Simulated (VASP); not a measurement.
# Al16CN16 (a cell with a defect) in VASP: a series of runs, part 2 of 3

VASP 6.6.1. Earlier steps stand in the parts before.

## Step 3: Single point, HSE06

File POSCAR:

```
Al16CN16
1.0
    6.2595139100      0.0000000600      0.0000000000
   -3.1297570100      5.4208980300      0.0000000000
    0.0000000000      0.0000000000     10.0348065900
Al N C
16 16 1
Direct
    0.3398647100      0.1640901600      0.2436622000
    0.2030708300      0.3504506800      0.5101852900
    0.3338102600      0.1551237600      0.7538398200
    0.1713851300      0.3280622700      0.9891572700
    0.3402838700      0.6602017200      0.2422015000
    0.1709466900      0.8242656600      0.4962474000
    0.3407746300      0.6651403800      0.7510140600
    0.1710291100      0.8273103000      1.0000137500
    0.8400269600      0.1632902700      0.2183359100
    0.6608281200      0.3505434000      0.5120492200
    0.8381544200      0.1630113000      0.7291791800
    0.6701074100      0.3281307400      0.9894421200
    0.8357614200      0.6605760600      0.2427307300
    0.6619299400      0.8006786500      0.4988223800
    0.8412169200      0.6649121600      0.7517512600
    0.6712435100      0.8279522700      0.9900748400
    0.3378261800      0.1649872200      0.4373821300
    0.1795317700      0.3299017700      0.1783004300
    0.3327580000      0.1562650300      0.9391798900
    0.1893277600      0.3347638600      0.6972222900
    0.3362426800      0.6591020500      0.4328552100
    0.1730819600      0.8272740300      0.1890188800
    0.3355262300      0.6649086000      0.9368642900
    0.1725484700      0.8256256600      0.6856904500
    0.8622717000      0.2195625100      0.5235748800
    0.6693376900      0.3295197600      0.1790780500
    0.8360083700      0.1624245600      0.9303506100
    0.6607090500      0.3338220600      0.6988429900
    0.8391919700      0.6562423000      0.4336216200
    0.6694345000      0.8206543600      0.1765990300
    0.8412945500      0.6654207600      0.9375964100
    0.6688296600      0.8162411200      0.6883588800
   -0.1842712700      0.1042639300      0.4054080400
```

File INCAR.step1:

```
SYSTEM = Al16CN16
  ALGO = Normal
  EDIFF = 1E-5
  ENCUT = 520
  GGA = PE
  GGA_COMPAT = .FALSE.
  ISIF = 2
  ISMEAR = -1
  ISYM = -1
  LASPH = .TRUE.
  LCHARG = .FALSE.
  LREAL = Auto
  LWAVE = .TRUE.
  NBANDS = 88
  NELM = 120
  PREC = Accurate
  SIGMA = 0.01
```

File INCAR.step2:

```
SYSTEM = Al16CN16
  ALGO = Normal
  EDIFF = 1E-6
  ENCUT = 520
  GGA = PE
  GGA_COMPAT = .FALSE.
  HFSCREEN = 0.2079
  ISIF = 2
  ISMEAR = -1
  ISTART = 1
  ISYM = -1
  LASPH = .TRUE.
  LCHARG = .FALSE.
  LHFCALC = .TRUE.
  LREAL = Auto
  LWAVE = .FALSE.
  NBANDS = 88
  NELM = 120
  PREC = Accurate
  PRECFOCK = Fast
  SIGMA = 0.01
```

File KPOINTS:

```
explicit points
1
Reciprocal
  0.25000000   0.25000000   0.25000000 1
```

Potentials or basis: VASP PAW PBE potentials, release 64 (Al, N, C).

On the command line:

```bash
$ cat potpaw_PBE.64/Al/POTCAR potpaw_PBE.64/N/POTCAR potpaw_PBE.64/C/POTCAR > POTCAR
$ cp INCAR.step1 INCAR
$ mpirun -np 1 vasp_std > vasp.out
$ cp INCAR.step2 INCAR
$ mpirun -np 1 vasp_std > vasp.out
```

OUTCAR:

```text
SYSTEM = Al16CN16
   EDIFF = 1E-6
   ENCUT = 520
   GGA = PE
   HFSCREEN = 0.2079
   ISIF = 2
   ISMEAR = -1
   ISTART = 1
   ISYM = -1
   LASPH = .TRUE.
   LHFCALC = .TRUE.
   LREAL = Auto
   NELM = 120
   PREC = Accurate
   PRECFOCK = Fast

 ion  position               nearest neighbor table
   1  0.340  0.164  0.244-  18 1.89  26 1.90  22 1.91  17 1.94   8 3.05   5 3.10  13 3.11  12 3.12
                             4 3.13   6 3.13   9 3.14   9 3.14  13 3.15   5 3.16   2 3.20  10 3.21
   2  0.203  0.350  0.510-  21 1.85  25 1.87  20 1.88  17 1.89  33 2.37  14 2.85  10 2.87  11 2.96
                             7 2.96   3 3.02   6 3.07   5 3.17   1 3.20   6 3.20
   3  0.334  0.155  0.754-  20 1.85  28 1.86  19 1.86  24 1.91   4 2.98  12 2.99  10 3.01   2 3.02
                             8 3.04  15 3.08   7 3.09  11 3.14  11 3.14   6 3.15   7 3.17  15 3.18
   4  0.171  0.328  0.989-  19 1.87  18 1.90  23 1.90  27 1.91   9 2.92   3 2.98   7 3.01   5 3.11
                            12 3.12   1 3.13   8 3.13  16 3.13  16 3.13   8 3.14  12 3.14  11 3.17
   5  0.340  0.660  0.242-  22 1.89  30 1.90  18 1.90  21 1.91   8 3.04  13 3.10  16 3.10   1 3.10
                            14 3.11   4 3.11   6 3.13   9 3.13   9 3.15   1 3.16  13 3.16   2 3.17
   6  0.171  0.824  0.496-  21 1.90  24 1.90  29 1.91  17 1.94   2 3.07  10 3.09  14 3.12   7 3.12
                             5 3.13  15 3.13  13 3.13   1 3.13   3 3.15  14 3.15  10 3.19   2 3.20
   7  0.341  0.665  0.751-  23 1.87  20 1.87  32 1.89  24 1.90   2 2.96  16 2.99   4 3.01  14 3.08
                             8 3.08   3 3.09   6 3.12  11 3.12  15 3.13  15 3.13  11 3.15   3 3.17
   8  0.171  0.827  0.000-  23 1.88  19 1.88  31 1.89  22 1.90   5 3.04  13 3.04   3 3.04   1 3.05
                            15 3.07   7 3.08   4 3.13  16 3.13  12 3.13  12 3.13  16 3.13   4 3.14
   9  0.840  0.163  0.218-  26 1.87  18 1.88  30 1.90  33 1.90   4 2.92  16 2.92  12 2.93   5 3.13
                            13 3.14   1 3.14  13 3.14   1 3.14   5 3.15
  10  0.661  0.351  0.512-  25 1.82  29 1.84  28 1.88  17 1.91  33 2.44  14 2.82   2 2.87  11 2.94
                            15 2.95   3 3.01   6 3.09  13 3.18   6 3.19   1 3.21
  11  0.838  0.163  0.729-  28 1.91  32 1.92  20 1.93  27 2.02  25 2.09  10 2.94   2 2.96  14 3.03
                             7 3.12  15 3.14   3 3.14  15 3.14   3 3.14   7 3.15   4 3.17  12 3.18
  12  0.670  0.328  0.989-  27 1.89  19 1.90  31 1.90  26 1.90   9 2.93   3 2.99  15 3.00  13 3.12
                             1 3.12   4 3.12  16 3.13   8 3.13   8 3.13  16 3.13   4 3.14  11 3.18
  13  0.836  0.661  0.243-  30 1.89  26 1.90  22 1.91  29 1.92   8 3.04  14 3.08   5 3.10   1 3.11
                            16 3.11  12 3.12   6 3.13   9 3.14   9 3.14   1 3.15   5 3.16  10 3.18
  14  0.662  0.801  0.499-  29 1.87  21 1.89  33 1.89  32 1.90  25 2.28  10 2.82   2 2.85  11 3.03
                            15 3.06   7 3.08  13 3.08   5 3.11   6 3.12   6 3.15
  15  0.841  0.665  0.752-  31 1.86  32 1.87  28 1.87  24 1.91  10 2.95  16 3.00  12 3.00  14 3.06
                             8 3.07   3 3.08   6 3.13   7 3.13   7 3.13  11 3.14  11 3.14   3 3.18
  16  0.671  0.828  0.990-  30 1.87  31 1.88  23 1.90  27 1.91   9 2.92   7 2.99  15 3.00   5 3.10
                            13 3.11  12 3.13   4 3.13   4 3.13   8 3.13   8 3.13  12 3.13  11 3.19
  17  0.338  0.165  0.437-   2 1.89  10 1.91   6 1.94   1 1.94
  18  0.180  0.330  0.178-   9 1.88   1 1.89   4 1.90   5 1.90
  19  0.333  0.156  0.939-   3 1.86   4 1.87   8 1.88  12 1.90
  20  0.189  0.335  0.697-   3 1.85   7 1.87   2 1.88  11 1.93
  21  0.336  0.659  0.433-   2 1.85  14 1.89   6 1.90   5 1.91
  22  0.173  0.827  0.189-   5 1.89   8 1.90  13 1.91   1 1.91
  23  0.336  0.665  0.937-   7 1.87   8 1.88  16 1.90   4 1.90
  24  0.173  0.826  0.686-   7 1.90   6 1.90   3 1.91  15 1.91
  25  0.862  0.220  0.524-  33 1.34  10 1.82   2 1.87  11 2.09  14 2.28
  26  0.669  0.330  0.179-   9 1.87   1 1.90  12 1.90  13 1.90
  27  0.836  0.162  0.930-  12 1.89  16 1.91   4 1.91  11 2.02
  28  0.661  0.334  0.699-   3 1.86  15 1.87  10 1.88  11 1.91
  29  0.839  0.656  0.434-  10 1.84  14 1.87   6 1.91  13 1.92
  30  0.669  0.821  0.177-  16 1.87  13 1.89   5 1.90   9 1.90
  31  0.841  0.665  0.938-  15 1.86  16 1.88   8 1.89  12 1.90
  32  0.669  0.816  0.688-  15 1.87   7 1.89  14 1.90  11 1.92
[... 123 lines left out ...]
   IBRION =     -1    ionic relax: 0-MD 1-quasi-New 2-CG
   NFREE  =      0    steps in history (QN), initial steepest desc. (CG)
   ISIF   =      2    stress and relaxation
   ISYM   =     -1    0-nonsym 1-usesym 2-fastsym
   POTIM  = 0.5000    time-step for ionic-motion
   TEBEG  =    0.0;   TEEND  =   0.0 temperature during run
   PSTRESS=    0.0 pullay stress
   NELECT =     132.0000    total number of electrons
   NUPDOWN=      -1.0000    fix difference up-down
   EMIN   =  10.00;   EMAX   =-10.00  energy-range for DOS
   EFERMI =   0.00;   METHOD = LEGACY
   ISMEAR =    -1;   SIGMA  =   0.01  broadening in eV -4-tet -1-fermi 0-gaus
   EFERMI_NEDOS =   21; number of points for ismear=-14 and -15
   IALGO  =     38    algorithm
   IMIX   =      1    mixing-type and parameters
     AMIX     =   0.40;   BMIX     =  1.00
     AMIX_MAG =   1.60;   BMIX_MAG =  1.00
  volume/ion in A,a.u.               =      10.32        69.63
  Fermi-wavevector in a.u.,A,eV,Ry     =   1.193693  2.255752 19.386971  1.424902
  Thomas-Fermi vector in A             =   2.329701
   LORBIT       =      0    0 simple, 1 ext, 2 COOP (PROOUT), +10 PAW based schemes
   GGA     = PE    functional components
   LHFCALC =     T    Hartree Fock is set to
   PRECFOCK=fast      Normal, Fast or Accurate (Low or Medium for compatibility)
   ENCUT4O =  -1.0   cutoff for four orbital integrals eV
   NKREDX  =     1    reduce k-point grid by
   NKREDY  =     1    reduce k-point grid by
   NKREDZ  =     1    reduce k-point grid by
   AEXX    =    0.2500 exact exchange contribution
   HFSCREEN=    0.2079 screening length (either q_TF or 0.3 A-1)
   HFSCREENC=   0.2079 screening length for correlation (either q_TF or 0.3 A-1)
   ENCUTFOCK=  -1.0 apply spherical cutoff to Coloumb kernel
   IVDW    =     0    specifies the selected vdW correction
   LEPSILON=     F    determine dielectric tensor
   LRPA    =     F    only Hartree local field effects (RPA)
 non-spin polarized calculation
  energy-cutoff  :      520.00
  volume of cell :      340.50
 maximum number of plane-waves:      9148
 NGX is ok and might be reduce to    48

 number of electron     132.0000002 magnetization

 Free energy of the ion-electron system (eV)
  ---------------------------------------------------
  ext. energy  EPLUGINS =         0.00000000
  ---------------------------------------------------
  free energy    TOTEN  =      -286.77908256 eV

  energy without entropy =     -286.77908256  energy(sigma->0) =     -286.77908256

 E-fermi :   7.6357     XC(G=0):  -9.0312

 val. band max:        7.3746841733   @ k =   0.2500   0.2500   0.2500
 cond. band min:       9.1514169845   @ k =   0.2500   0.2500   0.2500
 fundamental gap:      1.7767328112
 Fermi energy:         7.6356717175

 k-point     1 :       0.2500    0.2500    0.2500
  band No.  band energies     occupation
      1     -13.5251      2.00000
      2     -10.7722      2.00000
      3     -10.3841      2.00000
      4     -10.2501      2.00000
      5      -9.9046      2.00000
      6      -9.8605      2.00000
[... 70 lines left out ...]
     77      13.6667      0.00000
     78      13.8699      0.00000
 [bands above 78 left out]

------------------------ aborting loop because EDIFF is reached ----------------------------------------

  FORCE on cell =-STRESS in cart. coord.  units (eV):
  Direction    XX          YY          ZZ          XY          YZ          ZX
  --------------------------------------------------------------------------------------
  -------------------------------------------------------------------------------------
  Total        2.5045418     -3.0724898     10.1825280     -9.2154567      0.5718558      0.0139682
  in kB       11.7846857    -14.4570663     47.9121147    -43.3617288      2.6907680      0.0657248
  external PRESSURE =      15.0799113 kB  Pullay stress =       0.0000000 kB

 VOLUME and BASIS-vectors are now :
 -----------------------------------------------------------------------------
  energy-cutoff  :      520.00
  volume of cell :      340.50
      direct lattice vectors                 reciprocal lattice vectors
     6.259513910  0.000000060  0.000000000     0.159756813  0.092235641  0.000000000
    -3.129757010  5.420898030  0.000000000    -0.000000002  0.184471279  0.000000000
     0.000000000  0.000000000 10.034806590     0.000000000  0.000000000  0.099653141

 POSITION                                       TOTAL-FORCE (eV/Angst)
 -----------------------------------------------------------------------------------
      1.61383      0.88952      2.44510         0.000518      0.006531     -0.037718
      0.17430      1.89976      5.11961        -0.027588      0.013461      0.142648
      1.60399      0.84091      7.56464        -0.003458      0.101069      0.038182
      0.04603      1.77839      9.92600         0.016735     -0.006791      0.006603
      0.06374      3.57889      2.43045        -0.013783      0.001052     -0.013310
     -1.50971      4.46826      4.97975         0.004513     -0.009103      0.026931
[... 25 lines left out ...]
      1.63191      4.42476      6.90755         0.006323      0.008835     -0.076174
      4.77974      0.56520      4.06819        -0.035834      0.087360      0.460734
 -----------------------------------------------------------------------------------
    total drift:                                0.013060     -0.005543     -0.005277

  FREE ENERGIE OF THE ION-ELECTRON SYSTEM (eV)
  ---------------------------------------------------
  free  energy   TOTEN  =      -286.7790825567 eV

  energy  without entropy=     -286.7790825567  energy(sigma->0) =     -286.77908256
```

Wall time 9.6 min (1 thread of Intel Xeon 8259CL, shared host); peak memory 0.61 GiB.

What came out:

```yaml
Free_energy: -286.7791 eV
Pressure: 1.5 GPa
Largest_force: 0.639 eV/Å
Band_gap_on_the_k_mesh: 1.78 eV
```

Forces on the atoms (eV/Å):
```
Al   0.001  0.007 -0.038
Al  -0.028  0.013  0.143
Al  -0.003  0.101  0.038
Al   0.017 -0.007  0.007
Al  -0.014  0.001 -0.013
Al   0.005 -0.009  0.027
Al   0.024 -0.054  0.042
Al  -0.001  0.004 -0.001
Al  -0.012  0.016 -0.120
Al   0.103  0.000  0.117
Al  -0.012  0.037 -0.020
Al  -0.007 -0.005  0.006
Al   0.011 -0.012 -0.011
Al   0.028  0.000  0.049
Al  -0.045 -0.056  0.041
Al   0.005 -0.012  0.012
N   -0.015  0.056  0.017
N   -0.062 -0.036  0.014
N    0.004  0.014 -0.028
N    0.027  0.009 -0.083
N    0.048 -0.016  0.078
N    0.004 -0.008 -0.033
N    0.014  0.013 -0.027
N    0.004 -0.005 -0.018
N   -0.040 -0.170 -0.614
N    0.071 -0.028  0.000
N    0.002  0.003  0.075
N   -0.004  0.007 -0.078
N   -0.080 -0.018  0.055
N    0.008  0.049  0.009
N   -0.021  0.010 -0.029
N    0.006  0.009 -0.076
C   -0.036  0.087  0.461
```

Levels at points of the mesh, in eV from the valence-band top:
```tsv
k point	band 62	band 63	band 64	band 65	band 66	band 67	band 68	band 69	band 70	band 71
(0.25, 0.25, 0.25)	-2.96	-2.93	-2.65	-2.49	0.00	1.78	4.13	4.94	5.33	5.54
```

Caveat: the PAW data sets were made with another functional, which shifts forces and pressure a little.

(Part 2 of 3 ends here.)
